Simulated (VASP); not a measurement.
## Pb: single point with revPBE

The system is Pb.

```
Pb
1.0
     6.47123    0.00000    0.00000
     0.00000    6.47123    0.00000
     0.00000    0.00000    6.47123
Pb
8
Direct
  0.00000 0.00000 0.00000
  0.50000 0.50000 0.50000
  0.25000 0.00000 0.50000
  0.75000 0.00000 0.50000
  0.50000 0.25000 0.00000
  0.50000 0.75000 0.00000
  0.00000 0.50000 0.25000
  0.00000 0.50000 0.75000
```

```
Program                : VASP 6.6.1
Task                   : single point
Functional             : revPBE
Potentials or basis    : VASP PAW PBE potentials, release 64 (Pb_d)
Cutoff                 : 520 eV
k mesh                 : 4 × 4 × 4
Occupations            : fermi-dirac, width 0.1 eV
Spin                   : no spin polarisation
Dipole correction      : no
Further INCAR settings : ALGO = Normal; EDIFF = 1e-07; NBANDS = 66
```

The pressure is -0.1 GPa and the band gap on the k mesh is zero (bands 56 and 57 overlap by 0.82 eV).

Levels at points of the mesh, in eV from the Fermi level:
```tsv
k point	band 54	band 55	band 56	band 57	band 58	band 59
(0.00, 0.00, 0.00)	-1.00	-1.00	-1.00	-0.55	0.08	0.08
(0.50, 0.00, 0.00)	-1.60	-0.41	-0.41	0.48	0.48	0.91
(0.50, 0.50, 0.00)	-0.40	-0.13	-0.13	0.41	0.41	1.10
(0.50, 0.50, 0.50)	-0.65	-0.32	-0.32	1.83	1.83	1.83
```

Wall time 3.6 min on 1 thread of AMD EPYC 7R43 64-Core Processor (Zen 3), on a shared host, peak memory 0.34 GiB.

Caveat: the PAW data sets were made with another functional, which shifts forces and pressure a little; spin-orbit coupling is left out, which moves the levels of the heavy elements.
